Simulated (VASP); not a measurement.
Na3BiAu:

```xyz
5
Lattice="4.9301 0.0000 0.0000 0.0000 4.9301 0.0000 0.0000 0.0000 4.9301" Properties=species:S:1:pos:R:3 pbc="T T T"
Na    2.4651    0.0000    0.0000
Na    0.0000    2.4651    0.0000
Na    0.0000    0.0000    2.4651
Bi    2.4651    2.4651    2.4651
Au    0.0000    0.0000    0.0000
```

The cell was generated, and may not be a known phase.

- Program: VASP 6.6.1
- Task: relaxation of cell and atoms
- Functional: PBE
- Potentials or basis: VASP PAW PBE potentials, release 64 (Na_pv, Bi_d, Au)
- Cutoff: 500 eV
- k mesh: 4 × 4 × 4
- Occupations: gaussian, width 0.1 eV
- Spin: no spin polarisation

At the start: pressure 11.2 GPa; volume 23.97 Å³/atom.

**Question.** How do energy, volume and symmetry change on relaxing?

**Answer.** Over 4 steps the energy falls by 233.0 meV/atom and the volume is 32.74 Å³/atom (+36.6 %); space group Pm-3m (No. 221, to 0.1 Å) before and after.

The path:
```csv
step,energy change (eV),largest force (eV/Å),pressure (GPa),volume (Å³)
1,0.0000,0.0000,11.16,119.83
2,-1.0986,0.0000,1.77,151.17
3,-1.1587,0.0000,0.51,159.81
4,-1.1652,0.0000,0.04,163.69
```

Final structure:
```yaml
crystal:
  lattice:
    - [5.47020, 0.00000, 0.00000]
    - [0.00000, 5.47020, 0.00000]
    - [0.00000, 0.00000, 5.47020]
  atoms:
    - { symbol: Na, position: [0.50000, 0.00000, 0.00000] }
    - { symbol: Na, position: [0.00000, 0.50000, 0.00000] }
    - { symbol: Na, position: [0.00000, 0.00000, 0.50000] }
    - { symbol: Bi, position: [0.50000, 0.50000, 0.50000] }
    - { symbol: Au, position: [0.00000, 0.00000, 0.00000] }
```

Caveat: the volume moved by over 15 % at a fixed basis, so the end points are rough.

Timing: the PBE cell relaxation behind this (5 atoms in its input) needed 83 s on one MPI rank of Intel Xeon 8481C. Command: `mpirun -np 1 vasp_std > vasp.out`. The host was shared, so the time is rough.
